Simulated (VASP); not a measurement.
Input of a VASP 6.6.1 run:

INCAR

```
PREC = Accurate
ENCUT = 600
EDIFF = 1E-7
ISMEAR = 0
SIGMA = 0.1
LREAL = F
LASPH = T
NELM = 100
ALGO = Fast
ISIF = 4
LWAVE = F
LCHARG = F
GGA = PE
IBRION = 2
NSW = 50
EDIFFG = -0.01
```

File KPOINTS:

```
regular mesh
0
Gamma
  12 12 12
```

File POSCAR:

```
VN2
1.0
   -2.1315965026      2.1315965026      2.4591460144
    2.1315965026     -2.1315965026      2.4591460144
    2.1315965026      2.1315965026     -2.4591460144
V N
2 4
Direct
    0.2500000000      0.2500000000      0.0000000000
    0.7500000000      0.7500000000      0.0000000000
    0.1135731475      0.6135731475      0.7271462950
    0.6135731475      0.8864268525      0.5000000000
    0.8864268525      0.3864268525      0.2728537050
    0.3864268525      0.1135731475      0.5000000000
```

Potentials or basis: VASP PAW PBE potentials, release 64 (V_sv, N).

Run with:

```sh
$ cat potpaw_PBE.64/V_sv/POTCAR potpaw_PBE.64/N/POTCAR > POTCAR
$ mpirun -np 1 vasp_std > vasp.out
```

Question: What does it give for the band gap on the k mesh?

Answer: Zero (bands 23 and 24 overlap by 0.41 eV).

Forces in eV/Å, atoms in the order of the input:
```
V    0.000  0.000  0.000
V    0.000  0.000  0.000
N    0.003  0.003  0.000
N   -0.003  0.003  0.000
N   -0.003 -0.003  0.000
N    0.003 -0.003  0.000
```

Caveat: the run has no spin polarisation. With open d or f shells a metallic result of PBE can be an artefact of self-interaction; +U or a hybrid may open a gap.

Time and hardware: the PBE cell relaxation behind this (6 atoms in its input) needed 20 min (wall time) on one MPI rank of virtual AMD Turin. The host was shared, so the time is rough.
